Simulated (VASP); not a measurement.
Runs of VASP 6.6.1 on Sb. The structure is that of space group Fm-3m (No. 225), or close to it. The cells are those of the table. 

```csv
task,cell,cutoff (eV),gap on the mesh (eV),pressure (GPa)
electric field gradients,"a = 3.244, b = 3.244, c = 3.260 Å, angles 59.8, 59.8, 60.3°, 1 atom",400,none,(a)
electric field gradients,"a = 3.276 Å, angles 59.3°, 1 atom",400,none,5.2
single point,"a = 3.293 Å, angles 58.7°, 1 atom",500,none,5.3
electric field gradients,"a = 3.244, b = 3.244, c = 3.227 Å, angles 60.2, 60.2, 59.7°, 1 atom",400,none,7.1
single point,"a = 3.276 Å, angles 59.3°, 1 atom",500,none,5.2
electric field gradients,"a = 3.293, b = 3.293, c = 3.325 Å, angles 59.7, 59.7, 60.7°, 1 atom",400,none,1.9
electric field gradients,"a = 3.293 Å, angles 58.7°, 1 atom",400,none,5.3
```

Alike in all rows: level PBEsol; potentials or basis VASP PAW PBE potentials, release 64 (Sb); no spin polarisation; k mesh 14 × 14 × 14; smearing fermi-dirac 0.03 eV.

Question: Estimate the missing entries.

Answer: (a) 6.1.

Caveats: the PAW data sets were made with another functional, which shifts forces and pressure a little; spin-orbit coupling is left out, which moves the levels of the heavy elements; an odd number of electrons without spin polarisation forces a metal; a magnetic or distorted state may lie lower; the cell stands under pressure (at least some runs).

A k mesh can miss the band edges, and the runs leave out spin-orbit coupling on Sb.

A gap of «none» marks levels without a gap at the run's occupations.

Run times: 7 timed runs behind this took 19 to 39 s of wall time each (median 28 s), on one MPI rank of various AMD EPYC and Intel Xeon processors. Launch command: `mpirun -np 1 vasp_std > vasp.out`. The hosts were shared with other jobs, which can slow a run.
